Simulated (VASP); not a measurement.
Set up this calculation in VASP 6.6.1, as the native input.

* Task: relaxation of cell and atoms
* Functional: LDA
* Potentials or basis: VASP PAW LDA potentials, release 64 (Zn, Se)
* Cutoff: 500 eV
* k mesh: 10 × 10 × 10
* Occupations: gaussian, width 0.01 eV
* Spin: no spin polarisation
* Target pressure: 22 GPa
* Dipole correction: no
* Further INCAR settings: ALGO = Normal; EDIFF = 1e-07; IBRION = 2; EDIFFG = -0.001; NSW = 80; ISIF = 3

The structure of ZnSe lies in POSCAR:

```
ZnSe
1.0
    0.0000000000      2.6768317321      2.6768317321
    2.6768317321      0.0000000000      2.6768317321
    2.6768317321      2.6768317321      0.0000000000
Zn Se
1 1
Direct
    0.0000000000      0.0000000000      0.0000000000
    0.7500000000      0.7500000000      0.7500000000
```

The input as run:

INCAR

```
ALGO = Normal ; EDIFF = 1E-7
EDIFFG = -0.001 ; ENCUT = 500
GGA_COMPAT = False ; IBRION = 2
ISIF = 3 ; ISMEAR = 0
LASPH = True ; LCHARG = False
LREAL = False ; LWAVE = False
NELM = 120 ; NELMIN = 4
NSW = 80 ; PREC = Accurate
PSTRESS = 220.0 ; SIGMA = 0.01
```

KPOINTS

```
k-points
0
Gamma
  10 10 10
```

Potentials or basis: VASP PAW LDA potentials, release 64 (Zn, Se).

Run with:

```sh
$ cat potpaw_LDA.64/Zn/POTCAR potpaw_LDA.64/Se/POTCAR > POTCAR
$ mpirun -np 1 vasp_std > vasp.out
```

It gave:

| Quantity | Value |
| --- | --- |
| Relaxed volume | 17.81 Å³/atom |
| Relaxed cell | a = 3.693 Å, b = 3.693 Å, c = 3.693 Å, α = 60.00°, β = 60.00°, γ = 60.00° |
| Space group after relaxing (to 0.1 Å) | F-43m (No. 216) |
| Energy change on relaxing (the run minimises the enthalpy) | +140.6 meV/atom |
| Ionic steps | 4 |
| Pressure after relaxing | 22.0 GPa |
| Band gap on the k mesh | 2.16 eV |

Caveat: the cell is relaxed towards a set pressure, so the run minimises the enthalpy, not the energy.

Wall time 59 s on 1 thread of Intel Xeon 8481C, on a shared host, peak memory 0.16 GiB.
